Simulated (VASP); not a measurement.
Input of a VASP 6.6.1 run:

File INCAR:

```
PREC     = Accurate       # precision mode
ENCUT    = 560            # plane-wave cutoff, eV
EDIFF    = 1E-6           # SCF threshold, eV
ISMEAR   = 0              # smearing method
SIGMA    = 0.1            # smearing width, eV
LREAL    = False          # projectors in reciprocal space
LASPH    = True           # aspherical terms in the spheres
NELM     = 120            # most SCF steps
ALGO     = Normal         # electronic algorithm
ISIF     = 2              # what is computed and relaxed
LWAVE    = False          # write WAVECAR
LCHARG   = False          # write CHGCAR
GGA      = PE             # functional
NBANDS   = 22             # bands
GGA_COMPAT= False
```

KPOINTS

```
regular mesh
0
Gamma
  8 8 6
```

Contents of POSCAR:

```
Re
1.0
    1.4110027312     -4.0754213868      0.0274027197
    1.4110027312      4.0754213868      0.0274027197
   -0.0538489749      0.0000000000      2.7775488826
Re
2
Direct
    0.8610423754      0.1389576246      0.2500000000
    0.1389576246      0.8610423754      0.7500000000
```

Potentials or basis: VASP PAW PBE potentials, release 64 (Re_sv_GW).

Command:

```sh
$ cat potpaw_PBE.64/Re_sv_GW/POTCAR > POTCAR
$ mpirun -np 1 vasp_std > vasp.out
```

**Question.** Estimate the pressure.

**Answer.** -1.4 GPa.

**Question.** Estimate the band gap on the k mesh.

**Answer.** Zero (bands 15 and 16 overlap by 4.42 eV).

Stress tensor (GPa, compression positive):
```
-1.32  0.00  0.00
 0.00 -1.47  0.00
 0.00  0.00 -1.44
```

Caveat: the k points lie up to 0.38 Å⁻¹ apart, too coarse for converged energies and pressures of a metal; spin-orbit coupling is left out, which moves the levels of the heavy elements.

Timing: the PBE single point behind this (2 atoms in its input) needed 74 s (wall time) on one MPI rank of AMD EPYC 7R13 (Zen 3). The host was shared, so the time is rough.
